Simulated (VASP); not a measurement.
**BP: single point with PBE**

BP:

```xyz
2
Lattice="0.0359 2.2589 2.2589 2.2589 0.0359 2.2589 2.2589 2.2589 0.0359" Properties=species:S:1:pos:R:3 pbc="T T T"
B     0.0031    0.0031    0.0031
P     1.1354    1.1354    1.1354
```

This cell differs from its parent crystal: epitaxial 111 strain -2.0%.

```
Program                : VASP 6.6.1
Task                   : single point
Functional             : PBE
Potentials or basis    : VASP PAW PBE potentials, release 64 (B, P)
Cutoff                 : 520 eV
k mesh                 : 10 × 10 × 10
Occupations            : fermi-dirac, width 0.02 eV
Spin                   : no spin polarisation
Dipole correction      : no
Further INCAR settings : ALGO = Normal; EDIFF = 1e-06; NBANDS = 11
```

The pressure is 7.6 GPa, the largest force is 0.018 eV/Å and the band gap on the k mesh is 1.09 eV, indirect (least direct gap 3.08 eV).

Forces on the atoms (eV/Å):
```
B    0.011  0.011  0.011
P   -0.011 -0.011 -0.011
```

Stress tensor (GPa, compression positive):
```
 7.63 -3.24 -3.24
-3.24  7.63 -3.24
-3.24 -3.24  7.63
```

Levels at points of the mesh, in eV from the valence-band top:
```tsv
k point	band 1	band 2	band 3	band 4	band 5	band 6	band 7	band 8	band 9
(0.00, 0.00, 0.00)	-15.88	-0.23	0.00	0.00	3.08	3.52	3.52	7.91	11.71
(0.50, 0.00, 0.00)	-12.34	-9.38	-1.98	-1.89	3.79	4.52	4.73	10.12	14.37
(0.50, 0.50, 0.00)	-10.82	-8.86	-4.46	-4.19	1.11	1.62	12.32	12.43	15.64
(0.50, 0.50, 0.50)	-12.61	-9.41	-1.70	-1.70	4.27	4.81	4.81	10.36	14.67
```

Run time: 28 s on 1 thread of Intel Xeon 8259CL, with other jobs on the host, peak memory 0.15 GiB.

Caveat: the cell differs from its parent crystal (epitaxial 111 strain -2.0%). A k mesh can miss the band edges.
